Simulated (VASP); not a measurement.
Ba2Os, 3 atoms in the cell. The structure is tetragonal, space group I4/mmm (No. 139). Conventional cell: a = 4.158 Å, b = 4.158 Å, c = 14.793 Å, α = 90.00°, β = 90.00°, γ = 90.00°. Within 4.6 Å of Os (site symmetry 4/mmm) lie 8 Ba at 3.51 Å and 4 Os at 4.16 Å. Within 4.7 Å of Ba (site symmetry 4mm) lie 4 Os at 3.51 Å and 9 Ba at 3.85 to 4.61 Å. 

| Quantity | Value |
| --- | --- |
| Program | VASP 6.6.1 |
| Task | relaxation of cell and atoms |
| Functional | RPBE |
| Potentials or basis | VASP PAW PBE potentials, release 64 (Os_sv_GW, Ba_sv) |
| Cutoff | 560 eV |
| k mesh | 5 × 5 × 5 |
| Occupations | fermi-dirac, width 0.1 eV |
| Spin | no spin polarisation |
| Dipole correction | no |
| Further INCAR settings | ALGO = Normal; EDIFF = 1e-07; IBRION = 2; EDIFFG = -0.01; NSW = 60; ISIF = 3 |

Potentials or basis: VASP PAW PBE potentials, release 64 (Os_sv_GW, Ba_sv).

Launch:

```bash
$ cat potpaw_PBE.64/Os_sv_GW/POTCAR potpaw_PBE.64/Ba_sv/POTCAR > POTCAR
$ mpirun -np 1 vasp_std > vasp.out
```

Hardware: 1 thread of AMD EPYC 7R13 Processor (Zen 3) (shared host).

**Question.** Estimate the wall time of this run.

**Answer.** Run time: 21 min on 1 thread of AMD EPYC 7R13 Processor (Zen 3), with other jobs on the host, peak memory 0.27 GiB. Counts: scf iterations 224, k points 18, ion steps 18.
